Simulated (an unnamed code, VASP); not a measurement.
## TiO2: VASP beside the unnamed code

```xyz
6
Lattice="-1.8921 1.8921 4.7573 1.8921 -1.8921 4.7573 1.8921 1.8921 -4.7573" Properties=species:S:1:pos:R:3 pbc="T T T"
Ti    0.0000    0.0000    0.0000
Ti    0.0000    1.8921    2.3786
O     0.0000    0.0000    1.9800
O     0.0000    1.8921    4.3586
O     0.0000    1.8921    0.3987
O     0.0000    0.0000    7.5346
```

Alike in both runs: task relaxation of the atoms; functional r2SCAN; k mesh 7 × 7 × 7; no spin polarisation.

```csv
,VASP,unnamed code
version,VASP 6.6.1,unnamed code
potentials or method,"VASP PAW PBE potentials, release 64 (Ti_sv, O)","scalar-relativistic, plane waves, PAW"
plane-wave cutoff (eV),520,560
occupations,"gaussian, width 0.01 eV",fixed
valence electrons in the cell,48,48
```

The unnamed code gave:

| Quantity | Value |
| --- | --- |
| gap on the k mesh at the Fermi level, each at its own relaxed structure (eV) | 2.50 |

Task: What did VASP give for the same quantities?

Result: gap on the k mesh at the Fermi level, each at its own relaxed structure (eV): 2.51.

VASP's potentials were made for PBE, not for r2SCAN. The unnamed code's warnings: stress scf threshold loose.

How long it took:

|  | VASP | unnamed code |
| --- | --- | --- |
| wall time | not given | 6.3 s |
| run on | 1 core | 8 threads |
| processor | virtual AMD Turin | Intel Xeon Platinum 8488C (Sapphire Rapids) |
| launch command | `mpirun -np 1 vasp_std > vasp.out` | `dft run input.yaml --threads 8 --pin off --max-ram 28672MiB --backend cpu --events-out ev --progress --plain --runs-dir out` |

Each time is that of a single run on a shared host, so it is rough. The unnamed code's time covers its whole relaxation, of 3 steps. The unnamed code was a development build.
